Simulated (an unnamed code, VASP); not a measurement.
# C in VASP and in the unnamed code

```
CELL_PARAMETERS angstrom
-2.28128 2.28128 2.05004
2.28128 -2.28128 2.05004
2.28128 2.28128 -2.05004
ATOMIC_POSITIONS crystal
C 0.75543 0.11320 0.23211
C 0.88109 0.52332 0.76789
C 0.11320 0.75543 0.23211
C 0.47668 0.24457 0.35776
C 0.88680 0.11891 0.64224
C 0.52332 0.88109 0.76789
C 0.24457 0.47668 0.35776
C 0.11891 0.88680 0.64224
```

Alike in both runs: task relaxation of cell and atoms; functional PBE; k mesh 6 × 6 × 6; occupations gaussian, width 0.1 eV; no spin polarisation.

|  | VASP | unnamed code |
| --- | --- | --- |
| version | VASP 6.6.1 | unnamed code |
| potentials or method | VASP PAW PBE potentials, release 64 (C), cutoff 600 eV | scalar-relativistic, plane waves, PAW |
| valence electrons in the cell | 32 | 32 |

|  | VASP | unnamed code | unnamed code less VASP |
| --- | --- | --- | --- |
| gap on the k mesh at the Fermi level, each at its own relaxed structure (eV) | 0.48 | 0.49 | +0.006 |
| relaxed volume (Å³/atom) | 6.24 | 6.23 | -0.012 |
| relaxed cell length with the largest relative difference (Å) | 4.029 | 4.027 | -0.0025 |

Noted on VASP's run: the volume moved by over 15 %.

How long it took:

|  | VASP | unnamed code |
| --- | --- | --- |
| wall time | not given | 23 s |
| run on | 1 core | 1 thread |
| processor | Intel Xeon 8259CL | AMD EPYC 7B13 (Zen 3) |
| launch command | `mpirun -np 1 vasp_std > vasp.out` | `dft run input.yaml --threads 1 --pin off --max-ram 2560MiB --backend cpu --events-out ev --progress --plain --runs-dir out` |

Each time is that of a single run on a host shared with other jobs, which can slow it. The unnamed code's time covers its whole relaxation, of 9 steps. The unnamed code was a development build.
